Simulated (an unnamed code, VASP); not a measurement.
# One calculation of Ta2N, two programs

```
Ta N
1.0
     3.06184   -0.21433    0.00000
    -1.71653    2.75880    0.00000
     0.00000    0.00000    5.01072
Ta N
2 1
Direct
  0.66667 0.33333 0.74669
  0.33333 0.66667 0.25331
  0.00000 0.00000 0.00000
```

Change from the starting cell: engineering shear strain xy -0.1400, normal strain along z +0.0467.

Alike in both runs: task single point; functional LDA; k mesh 15 × 15 × 8; occupations gaussian, width 0.15 eV; no spin polarisation.

|  | VASP | unnamed code |
| --- | --- | --- |
| version | VASP 6.6.1 | unnamed code |
| potentials or method | VASP PAW LDA potentials, release 64 (Ta_pv, N) | scalar-relativistic, plane waves, PAW |
| plane-wave cutoff (eV) | 520 | 520 |
| valence electrons in the cell | 27 | 31 |

```tsv
	VASP	unnamed code	unnamed code less VASP
gap on the k mesh at the Fermi level (eV)	none	none	-
pressure (GPa)	-7.1	-8.4	-1.36
traceless stress, the component that is largest in VASP (GPa)	20.00	19.84	-0.155
rms of the force components (eV/Å)	0.248	0.224	-0.0238
```

The unnamed code warns that its potentials were made for another functional, while VASP's fit it. LDA's correlation is that of Perdew and Zunger in VASP and of Perdew and Wang (1992) in the unnamed code. Atom by atom the forces differ by 0.024 eV/Å (rms over components). A gap of «none» marks a metal or a gap that the smearing closes. VASP's potentials hold 27 valence electrons a cell and the unnamed code's 31, so a difference there can come from the potentials and not from the codes.

Spin-orbit coupling is off throughout.

How long it took:

|  | VASP | unnamed code |
| --- | --- | --- |
| wall time | not given | 43 s |
| run on | 1 core | 2 threads |
| processor | Intel Xeon 6975P-C (Granite Rapids) | Arm Neoverse N1 |
| launch command | `mpirun -np 1 vasp_std > vasp.out` | `dft run input.yaml --threads 2 --pin off --max-ram 4096MiB --backend cpu --events-out ev --progress --plain --runs-dir out` |

Each run was timed once on a shared host, so it is rough. A run may also have computed things that aren't shown. The unnamed code was a development build.
